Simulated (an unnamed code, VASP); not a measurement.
One calculation of InP, two programs

The input INCAR:

```
SYSTEM = InP
  PREC = Accurate
  ENCUT = 520
  EDIFF = 1E-6
  ISMEAR = -1
  SIGMA = 0.02
  LREAL = .False.
  LASPH = .True.
  NELM = 60
  ALGO = Normal
  ISIF = 2
  LWAVE = .False.
  LCHARG = .False.
  GGA = PE
  NBANDS = 16
```

KPOINTS

```
Automatic mesh
0
Gamma
  8 8 8
  0 0 0
```

Contents of POSCAR:

```
InP
1.0
    0.0626561245      2.9573680066      2.9573680066
    2.9573680066      0.0626561245      2.9573680066
    2.9573680066      2.9573680066      0.0626561245
In P
1 1
Direct
    0.0018189870      0.0018189870      0.0018189870
    0.2481810130      0.2481810130      0.2481810130
```

Input for the unnamed code:

```yaml
crystal:
  lattice:
    - [0.0626561245, 2.9573680066, 2.9573680066]
    - [2.9573680066, 0.0626561245, 2.9573680066]
    - [2.9573680066, 2.9573680066, 0.0626561245]
  atoms:
    - { symbol: In, position: [0.001818987, 0.001818987, 0.001818987] }
    - { symbol: P, position: [0.248181013, 0.248181013, 0.248181013] }
kpoints:
  mp_grid: { grid: [8, 8, 8] }
  band_path:
    path:
      - [0.0, 0.0, 0.0]
      - [-0.5, -0.5, 0.0]
      - [-0.375, -0.375, 0.25]
      - [-0.375, 0.0, 0.375]
      - [0.0, 0.0, 0.5]
      - [-0.5, -0.25, 0.25]
    npoints: 1
hamiltonian:
  xc: pbe
scf:
  occupations: { method: fermi_dirac, width: 0.02 }
  n_extra_bands: 4
output:
  forces: true
  stress: true
  eigenvalues: true
```

Change from the starting cell: epitaxial_111 strain -2.0%.

Alike in both runs: task single point; functional PBE; k mesh 8 × 8 × 8; occupations fermi-dirac, width 0.02 eV; no spin polarisation.

|  | VASP | unnamed code |
| --- | --- | --- |
| version | VASP 6.6.1 | unnamed code |
| potentials or method | VASP PAW PBE potentials, release 64 (In_d, P) | plane waves, PAW |
| plane-wave cutoff (eV) | 520 | 420 |
| valence electrons in the cell | 18 | 18 |

|  | VASP | unnamed code | unnamed code less VASP |
| --- | --- | --- | --- |
| pressure (GPa) | 3.6 | 3.7 | +0.06 |
| traceless stress, the component that is largest in VASP (GPa) | -0.96 | -0.96 | +0.002 |
| rms of the force components (eV/Å) | 0.005 | 0.006 | +0.0006 |

Atom by atom the forces differ by 0.001 eV/Å (rms over components). With one functional, cell and mesh, what is left measures potentials, basis and numerics.

Cost of the runs:

|  | unnamed code | VASP |
| --- | --- | --- |
| wall time | 1.9 s | not given |
| run on | 2 threads | 1 core |
| processor | AMD EPYC 7R13 (Zen 3) | Intel Xeon 8259CL |
| launch command | `dft run input.yaml --threads 2 --pin off --max-ram 29491MiB --backend cpu --events-out ev --progress --plain --runs-dir out` | `mpirun -np 1 vasp_std > vasp.out` |

Each run was timed once on a shared host, so it is rough. A time includes anything else that the run computed. The unnamed code was a development build.
